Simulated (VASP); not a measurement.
Wanted: the native input for a VASP 6.6.1 run.

- Task: relaxation of the atoms
- Functional: LDA
- Potentials or basis: VASP PAW LDA potentials, release 64 (N, Al)
- Cutoff: 520 eV
- k mesh: 9 × 9 × 1
- Occupations: gaussian, width 0.05 eV
- Spin: collinear spin
- Starting moments: [0.0, 0.0, 0.0, 0.0, 3.0, 0.0, 0.0, 0.0, 0.0] μB
- Dipole correction: yes
- Atoms held fixed (from 0): [0, 1, 2, 3, 5, 6, 7, 8]
- Further INCAR settings: ALGO = Normal; EDIFF = 1e-06; IBRION = 2; EDIFFG = -0.025; NSW = 36
- Atoms held along some axes (from 0): atom 4 along a and b

The structure of Al4N5 lies in POSCAR:

```
Al4N5
1.0
    3.0886572988      0.0000000000      0.0000000000
   -1.5443286494      2.6748556844      0.0000000000
    0.0000000000      0.0000000000     23.4285599647
N Al
5 4
Selective dynamics
Direct
    0.3333333333      0.6666666667      0.1707317909  F F F
    0.6666666667      0.3333333333      0.2762232416  F F F
    0.3333333333      0.6666666667      0.3839172223  F F F
    0.6666666667      0.3333333333      0.4877345309  F F F
    0.3333333333      0.6666666667      0.5910973609  F F T
    0.6666666667      0.3333333333      0.1956303232  F F F
    0.3333333333      0.6666666667      0.3011217740  F F F
    0.6666666667      0.3333333333      0.4041064593  F F F
    0.3333333333      0.6666666667      0.5091461013  F F F
```

The input as run:

INCAR

```
PREC = Accurate ; ENCUT = 520
EDIFF = 1E-6 ; ISMEAR = 0
SIGMA = 0.05 ; LREAL = False
LASPH = True ; NELM = 150
ALGO = Normal ; ISIF = 2
LWAVE = False ; LCHARG = False
ISPIN = 2 ; MAGMOM = 0 0 0 0 3 0 0 0 0
LORBIT = 11 ; LDIPOL = True
IDIPOL = 3 ; DIPOL = 0.5 0.5 0.369
IBRION = 2 ; NSW = 36
EDIFFG = -0.025 ; KPAR = 4
```

KPOINTS

```
regular mesh
0
Gamma
  9 9 1
```

Potentials or basis: VASP PAW LDA potentials, release 64 (N, Al).

The run is started by

```bash
$ cat potpaw_LDA.64/N/POTCAR potpaw_LDA.64/Al/POTCAR > POTCAR
$ mpirun -np 4 vasp_std > vasp.out
```

Results of the run:

| Property | Result |
| --- | --- |
| Energy gained by relaxing | 0.2 meV/atom |
| Ionic steps | 3 |
| Net moment | 2.38 μB per cell |
| Site moments | N -0.01, +0.00, +0.01, +0.08, +1.47; Al -0.00, +0.00, +0.01 (each value once) μB |
| Valence electrons inside the program's atomic spheres | N 3.68, 3.83, 3.85, 3.36 (each value once); Al 0.84, 0.83, 0.85 (each value once) |

Run time: 93 s on 4 MPI ranks on Intel(R) Xeon(R) 6975P-C (Granite Rapids) (shared host), peak memory 0.32 GiB a rank.
